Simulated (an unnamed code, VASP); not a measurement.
**PtF2 in VASP and in the unnamed code**

```
Pt F
1.0
     3.28316    0.00000    0.00000
     0.00000    3.28316    0.00000
     0.00000    0.00000    4.09914
Pt F
1 2
Direct
  0.00000 0.00000 0.00000
  0.00000 0.00000 0.50000
  0.50000 0.50000 0.00000
```

Change from the starting cell: ordered vacancies on the cation sites of rock salt (P4/mmm, No. 123).

Alike in both runs: functional PBE; k mesh 6 × 6 × 4; occupations gaussian, width 0.1 eV; no spin polarisation.

The unnamed code relaxed the structure, and its values are those at the end. VASP's run is a single point on that final structure, the one shown.

```csv
,VASP,unnamed code
version,VASP 6.6.1,unnamed code
potentials or method,"VASP PAW PBE potentials, release 64 (Pt, F)","scalar-relativistic, plane waves, PAW"
plane-wave cutoff (eV),520,420
valence electrons in the cell,24,32
```

The unnamed code gave:

```
gap on the k mesh at the Fermi level (eV) : none
pressure (GPa)                            : 0.2
```

**Question.** What did VASP give for the same quantities?

**Answer.** gap on the k mesh at the Fermi level (eV): none; pressure (GPa): 0.1.

A gap of «none» marks a metal or a gap that the smearing closes. With one functional, cell and mesh, what is left measures potentials, basis and numerics. VASP's potentials hold 24 valence electrons a cell and the unnamed code's 32, so a difference there can come from the potentials and not from the codes.

The k mesh is coarse, so the values compare programs but aren't converged. Neither program's run includes spin-orbit coupling.

Cost of the runs:

- unnamed code: 25 s of wall time on 1 thread of an Arm Neoverse N1, started by `dft run input.yaml --threads 1 --pin off --max-ram 2048MiB --backend cpu --events-out ev --progress --plain --runs-dir out`.

Each run was timed once on a host shared with other jobs, which can slow it. The unnamed code's time covers its whole relaxation, of 11 steps. The unnamed code was a development build. These times show the scale of the cost.
